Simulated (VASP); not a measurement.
# Mg2Zr (Fd-3m) in VASP: single point with PBE

Aim: the single point of Mg2Zr with PBE.

Everything below comes from runs of VASP 6.6.1. Logs are shortened: lines on timing, memory, paths and dates and some standing lists are left out, and cuts for length are marked.

## (1) The cell of the first run

Symmetry: Fd-3m, No. 227, cubic system. The conventional cell has a = 7.119 Å, b = 7.119 Å, c = 7.119 Å, α = 90.00°, β = 90.00°, γ = 90.00°. Mg (site symmetry -3m) has 6 Mg at 2.52 Å and 6 Zr at 2.95 Å within 3.3 Å. Within 3.9 Å of Zr (site symmetry -43m) lie 12 Mg at 2.95 Å and 4 Zr at 3.08 Å.

## (2) Single point, PBE

POSCAR reads:

```
Mg2Zr
1.0
    0.0000000000      3.5594710000      3.5594710000
    3.5594710000      0.0000000000      3.5594710000
    3.5594710000      3.5594710000      0.0000000000
Mg Zr
4 2
Direct
    0.6250000000      0.6250000000      0.6250000000
    0.1250000000      0.6250000000      0.6250000000
    0.6250000000      0.6250000000      0.1250000000
    0.6250000000      0.1250000000      0.6250000000
    0.0000000000      0.0000000000      0.0000000000
    0.2500000000      0.2500000000      0.2500000000
```

INCAR.step1 reads:

```
SYSTEM = Mg2Zr
  PREC = Accurate
  ENCUT = 520
  EDIFF = 1E-6
  ISMEAR = -1
  SIGMA = 0.1022
  LREAL = .FALSE.
  LASPH = .TRUE.
  NELM = 120
  ALGO = Normal
  ISIF = 2
  LWAVE = .FALSE.
  LCHARG = .TRUE.
  LMAXMIX = 4
  GGA = PE
  NBANDS = 25
  GGA_COMPAT = .FALSE.
  NEDOS = 2001
  LORBIT = 11
```

KPOINTS.step1 reads:

```
regular mesh
0
G
  8 8 8
  0 0 0
```

INCAR.step2 reads:

```
SYSTEM = Mg2Zr
  PREC = Accurate
  ENCUT = 520
  EDIFF = 1E-6
  ISMEAR = -5
  SIGMA = 0.1022
  LREAL = .FALSE.
  LASPH = .TRUE.
  NELM = 120
  ALGO = Normal
  ISIF = 2
  LWAVE = .FALSE.
  LCHARG = .FALSE.
  LMAXMIX = 4
  GGA = PE
  LORBIT = 10
  NEDOS = 1001
  ICHARG = 11
  GGA_COMPAT = .FALSE.
```

KPOINTS.step2 reads:

```
regular mesh
0
G
  12 12 12
  0 0 0
```

Potentials or basis: VASP PAW PBE potentials, release 64 (Mg, Zr_sv).

On the command line:

```sh
$ cat potpaw_PBE.64/Mg/POTCAR potpaw_PBE.64/Zr_sv/POTCAR > POTCAR
$ cp INCAR.step1 INCAR
$ cp KPOINTS.step1 KPOINTS
$ mpirun -np 1 vasp_std > vasp.out
$ cp INCAR.step2 INCAR
$ cp KPOINTS.step2 KPOINTS
$ mpirun -np 1 vasp_std > vasp.out
```

OUTCAR:

```text
SYSTEM = Mg2Zr
   PREC = Accurate
   ENCUT = 520
   EDIFF = 1E-6
   ISMEAR = -5
   LREAL = .FALSE.
   LASPH = .TRUE.
   NELM = 120
   ISIF = 2
   GGA = PE
   LORBIT = 10
   ICHARG = 11

 ion  position               nearest neighbor table
   1  0.625  0.625  0.625-   2 2.52   3 2.52   4 2.52   3 2.52   4 2.52   2 2.52   6 2.95   5 2.95
                             6 2.95   5 2.95   6 2.95   5 2.95
   2  0.125  0.625  0.625-   1 2.52   3 2.52   4 2.52   1 2.52   3 2.52   4 2.52   5 2.95   6 2.95
                             5 2.95   5 2.95   6 2.95   6 2.95
   3  0.625  0.625  0.125-   1 2.52   1 2.52   2 2.52   4 2.52   4 2.52   2 2.52   6 2.95   5 2.95
                             6 2.95   5 2.95   6 2.95   5 2.95
   4  0.625  0.125  0.625-   1 2.52   3 2.52   1 2.52   2 2.52   3 2.52   2 2.52   5 2.95   6 2.95
                             5 2.95   6 2.95   6 2.95   5 2.95
   5  0.000  0.000  0.000-   1 2.95   3 2.95   4 2.95   1 2.95   2 2.95   3 2.95   1 2.95   2 2.95
                             4 2.95   2 2.95   3 2.95   4 2.95   6 3.08   6 3.08   6 3.08   6 3.08
   6  0.250  0.250  0.250-   2 2.95   3 2.95   4 2.95   1 2.95   2 2.95   4 2.95   1 2.95   2 2.95
                             3 2.95   1 2.95   3 2.95   4 2.95   5 3.08   5 3.08   5 3.08   5 3.08

  LATTYP: Found a face centered cubic cell.
 ALAT       =     7.1189420000

  Lattice vectors:

 A1 = (   0.0000000000,   3.5594710000,   3.5594710000)
 A2 = (   3.5594710000,   0.0000000000,   3.5594710000)
 A3 = (   3.5594710000,   3.5594710000,   0.0000000000)

Analysis of symmetry for initial positions (statically):
=====================================================================
 Subroutine PRICEL returns:
 Original cell was already a primitive cell.

 Routine SETGRP: Setting up the symmetry group for a
 face centered cubic supercell.

 Subroutine GETGRP returns: Found 48 space group operations
 (whereof 24 operations were pure point group operations)
 out of a pool of 48 trial point group operations.

The static configuration has the point symmetry T_d .
 The point group associated with its full space group is O_h .

Analysis of symmetry for dynamics (positions and initial velocities):
=====================================================================
 Subroutine PRICEL returns:
 Original cell was already a primitive cell.

 Routine SETGRP: Setting up the symmetry group for a
 face centered cubic supercell.

 Subroutine GETGRP returns: Found 48 space group operations
 (whereof 24 operations were pure point group operations)
 out of a pool of 48 trial point group operations.

The dynamic configuration has the point symmetry T_d .
 The point group associated with its full space group is O_h .

 Subroutine INISYM returns: Found 48 space group operations
 (whereof 24 operations are pure point group operations),
 and found     1 'primitive' translations

----------------------------------------------------------------------------------------

                                     Primitive cell

  volume of cell :      90.1958

  direct lattice vectors                    reciprocal lattice vectors
     0.000000000  3.559471000  3.559471000    -0.140470311  0.140470311  0.140470311
     3.559471000  0.000000000  3.559471000     0.140470311 -0.140470311  0.140470311
     3.559471000  3.559471000  0.000000000     0.140470311  0.140470311 -0.140470311

  length of vectors
     5.033852163  5.033852163  5.033852163     0.243301716  0.243301716  0.243301716

  position of ions in fractional coordinates (direct lattice)
     0.625000000  0.625000000  0.625000000
     0.125000000  0.625000000  0.625000000
     0.625000000  0.625000000  0.125000000
     0.625000000  0.125000000  0.625000000
     0.000000000  0.000000000  0.000000000
     0.250000000  0.250000000  0.250000000

  ion indices of the primitive-cell ions
   primitive index   ion index
                 1           1
                 2           2
                 3           3
                 4           4
                 5           5
                 6           6

----------------------------------------------------------------------------------------

 KPOINTS: regular mesh

Automatic generation of k-mesh.
 Grid dimensions read from file:
 generate k-points for:   12   12   12

 Generating k-lattice:

  Cartesian coordinates                     Fractional coordinates (reciprocal lattice)
    -0.011705859  0.011705859  0.011705859     0.083333333  0.000000000  0.000000000
     0.011705859 -0.011705859  0.011705859     0.000000000  0.083333333  0.000000000
     0.011705859  0.011705859 -0.011705859     0.000000000  0.000000000  0.083333333

  Length of vectors
     0.020275143  0.020275143  0.020275143

  Shift w.r.t. Gamma in fractional coordinates (k-lattice)
     0.000000000  0.000000000  0.000000000

 TETIRR: Found    247 inequivalent tetrahedra from    10368

 Subroutine IBZKPT returns following result:
 ===========================================

 Found     72 irreducible k-points:

 Following reciprocal coordinates:
            Coordinates               Weight
  0.000000  0.000000  0.000000      1.000000
  0.083333  0.000000  0.000000      8.000000
  0.166667  0.000000  0.000000      8.000000
  0.250000  0.000000  0.000000      8.000000
  0.333333  0.000000  0.000000      8.000000
  0.416667  0.000000  0.000000      8.000000
[... 16 lines left out ...]
  0.500000  0.166667  0.000000     24.000000
 -0.416667  0.166667  0.000000     24.000000
 [... further k-points ...]
   k-points           NKPTS =     72   k-points in BZ     NKDIM =     72   number of bands    NBANDS=     20
   number of dos      NEDOS =   1001   number of ions     NIONS =      6
   total plane-waves  NPLWV =  64000
   dimension x,y,z NGX =    40 NGY =   40 NGZ =   40
   dimension x,y,z NGXF=    80 NGYF=   80 NGZF=   80
   ions per type =               4   2
   NGX,Y,Z   is equivalent  to a cutoff of  13.21, 13.21, 13.21 a.u.
   NGXF,Y,Z  is equivalent  to a cutoff of  26.42, 26.42, 26.42 a.u.
 SYSTEM =  Mg2Zr
   PREC   = accura    normal or accurate (medium, high low for compatibility)
   ISTART =      0    job   : 0-new  1-cont  2-samecut
   ICHARG =     11    charge: 1-file 2-atom 10-const
   ISPIN  =      1    spin polarized calculation?
   LNONCOLLINEAR =      F non collinear calculations
   LSORBIT =      F    spin-orbit coupling
   LASPH  =      T    aspherical Exc in radial PAW
   ENCUT  =  520.0 eV  38.22 Ry    6.18 a.u.   9.36  9.36  9.36*2*pi/ulx,y,z
   NELM   =    120;   NELMIN=  2; NELMDL=  0     # of ELM steps
   EDIFF  = 0.1E-05   stopping-criterion for ELM
   LREAL  =      F    real-space projection
   EDIFFG = 0.1E-04   stopping-criterion for IOM
   NSW    =      0    number of steps for IOM
   IBRION =     -1    ionic relax: 0-MD 1-quasi-New 2-CG
   NFREE  =      0    steps in history (QN), initial steepest desc. (CG)
   ISIF   =      2    stress and relaxation
   ISYM   =      2    0-nonsym 1-usesym 2-fastsym
   POTIM  = 0.5000    time-step for ionic-motion
   TEBEG  =    0.0;   TEEND  =   0.0 temperature during run
   PSTRESS=    0.0 pullay stress
   NELECT =      32.0000    total number of electrons
   NUPDOWN=      -1.0000    fix difference up-down
   EMIN   =  10.00;   EMAX   =-10.00  energy-range for DOS
   EFERMI =   0.00;   METHOD = LEGACY
   ISMEAR =    -5;   SIGMA  =   0.10  broadening in eV -4-tet -1-fermi 0-gaus
   EFERMI_NEDOS =   21; number of points for ismear=-14 and -15
   IALGO  =     38    algorithm
   IMIX   =      4    mixing-type and parameters
     AMIX     =   0.40;   BMIX     =  1.00
     AMIX_MAG =   1.60;   BMIX_MAG =  1.00
  volume/ion in A,a.u.               =      15.03       101.45
  Fermi-wavevector in a.u.,A,eV,Ry     =   1.158945  2.190088 18.274702  1.343153
  Thomas-Fermi vector in A             =   2.295542
   LORBIT       =     10    0 simple, 1 ext, 2 COOP (PROOUT), +10 PAW based schemes
   GGA     = PE    functional components
   LHFCALC =     F    Hartree Fock is set to
   AEXX    =    0.0000 exact exchange contribution
   IVDW    =     0    specifies the selected vdW correction
   LEPSILON=     F    determine dielectric tensor
   LRPA    =     F    only Hartree local field effects (RPA)
 non-spin polarized calculation
 Fermi weights with tetrahedron method with Bloechl corrections
  energy-cutoff  :      520.00
  volume of cell :       90.20
 maximum number of plane-waves:      2452
 NGX is ok and might be reduce to    40

 number of electron      31.9999999 magnetization

 Free energy of the ion-electron system (eV)
  ---------------------------------------------------
  ext. energy  EPLUGINS =         0.00000000
  ---------------------------------------------------
  free energy    TOTEN  =       -17.52661967 eV

  energy without entropy =      -17.52661967  energy(sigma->0) =      -17.52661967

 E-fermi :   7.9924     XC(G=0): -11.1219

 val. band max:        8.0097586017   @ k =  -0.4167   0.4167   0.1667
 cond. band min:       7.9892970132   @ k =  -0.0833   0.0833   0.0000
 fundamental gap:     -0.0204615885
 Fermi energy:         7.9924033680

 k-point     1 :       0.0000    0.0000    0.0000
  band No.  band energies     occupation
      1     -39.9511      2.00000
      2     -39.7957      2.00000
      3     -18.2346      2.00000
      4     -18.2346      2.00000
      5     -18.2346      2.00000
      6     -17.8551      2.00000
[... 12 lines left out ...]
     19      10.2044      0.00000
     20      11.7532      0.00000
[... 507 lines left out ...]
 k-point    24 :      -0.4167    0.1667    0.0000
  band No.  band energies     occupation
      1     -39.9060      2.00000
      2     -39.8411      2.00000
      3     -18.3224      2.00000
      4     -18.2907      2.00000
      5     -18.1868      2.00000
      6     -17.9116      2.00000
[... 12 lines left out ...]
     19       9.4872      0.00000
     20      10.1166      0.00000

 [... further k-points ...]

------------------------ aborting loop because EDIFF is reached ----------------------------------------

  FORCE on cell =-STRESS in cart. coord.  units (eV):
  Direction    XX          YY          ZZ          XY          YZ          ZX
  --------------------------------------------------------------------------------------
  -------------------------------------------------------------------------------------
  Total       26.4563513     26.4563513     26.4563513      0.0000000      0.0000000     -0.0000000
  in kB      469.9527099    469.9527099    469.9527099      0.0000000      0.0000000     -0.0000000
  external PRESSURE =     469.9527099 kB  Pullay stress =       0.0000000 kB

 VOLUME and BASIS-vectors are now :
 -----------------------------------------------------------------------------
  energy-cutoff  :      520.00
  volume of cell :       90.20
      direct lattice vectors                 reciprocal lattice vectors
     0.000000000  3.559471000  3.559471000    -0.140470311  0.140470311  0.140470311
     3.559471000  0.000000000  3.559471000     0.140470311 -0.140470311  0.140470311
     3.559471000  3.559471000  0.000000000     0.140470311  0.140470311 -0.140470311

 POSITION                                       TOTAL-FORCE (eV/Angst)
 -----------------------------------------------------------------------------------
      4.44934      4.44934      4.44934         0.000000      0.000000      0.000000
      4.44934      2.66960      2.66960         0.000000      0.000000      0.000000
      2.66960      2.66960      4.44934         0.000000      0.000000      0.000000
      2.66960      4.44934      2.66960         0.000000      0.000000      0.000000
      0.00000      0.00000      0.00000        -0.000000      0.000000     -0.000000
      1.77974      1.77974      1.77974         0.000000     -0.000000      0.000000
 -----------------------------------------------------------------------------------
    total drift:                               -0.000000     -0.000000      0.000000

  FREE ENERGIE OF THE ION-ELECTRON SYSTEM (eV)
  ---------------------------------------------------
  free  energy   TOTEN  =       -17.5266196731 eV

  energy  without entropy=      -17.5266196731  energy(sigma->0) =      -17.52661967

 total charge

# of ion       s       p       d       tot
------------------------------------------
    1        0.291   0.278   0.035   0.605
    2        0.291   0.278   0.035   0.605
    3        0.291   0.278   0.035   0.605
    4        0.291   0.278   0.035   0.605
    5        2.232   5.963   1.868  10.063
    6        2.232   5.963   1.868  10.063
--------------------------------------------------
tot          5.629  13.041   3.876  22.546
```

Run time: 3.3 min. Hardware: 1 thread of Intel Xeon 8481C, shared host; peak memory 0.31 GiB.

What came out:

```yaml
Valence_electrons_inside_the_program's_atomic_spheres: Mg 0.60; Zr 10.06
```
